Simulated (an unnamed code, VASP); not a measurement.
## C11O: VASP beside the unnamed code

```
C O
1.0
     3.64732    0.00000    0.00000
    -1.66588    3.93102    0.00000
     0.00000    0.00000   23.18096
C O
11 1
Direct
  0.50018 0.33339 0.17256
  0.49982 0.66661 0.17256
  0.50018 0.83339 0.22572
  0.49982 0.16661 0.22572
  0.50002 0.33532 0.27887
  0.49998 0.66468 0.27887
  0.50013 0.83665 0.33226
  0.49987 0.16335 0.33226
  0.49976 0.35443 0.38096
  0.50024 0.64557 0.38096
  0.49976 0.35443 0.54704
  0.49976 0.35443 0.49743
```

Alike in both runs: task single point; functional PBE; dispersion D3(BJ); k mesh 8 × 7 × 1; occupations gaussian, width 0.05 eV; no spin polarisation.

|  | VASP | unnamed code |
| --- | --- | --- |
| version | VASP 6.6.1 | unnamed code |
| potentials or method | VASP PAW PBE potentials, release 64 (C, O) | scalar-relativistic, plane waves, PAW |
| plane-wave cutoff (eV) | 520 | 420 |
| valence electrons in the cell | 50 | 50 |

The unnamed code gave:

```
gap on the k mesh at the Fermi level (eV)  : none
rms of the force components (eV/Å)         : 1.682
work function, face that differs most (eV) : 5.68
```

Q: What did VASP give for the same quantities?

A: gap on the k mesh at the Fermi level (eV): none; rms of the force components (eV/Å): 1.641; work function, face that differs most (eV): 5.63.

A gap of «none» marks a metal or a gap that the smearing closes.

Noted on VASP's run: the standard files for N, O and F lose accuracy on very short bonds.

Run times:

- unnamed code: 38 s of wall time on 1 thread of an Arm Neoverse V2, started by `dft run input.yaml --threads 1 --pin off --max-ram 3072MiB --backend cpu --events-out ev --progress --plain --runs-dir out`.

Each run was timed once on a host shared with other jobs, which can slow it. A run may also have computed things that aren't shown. The unnamed code was a development build.
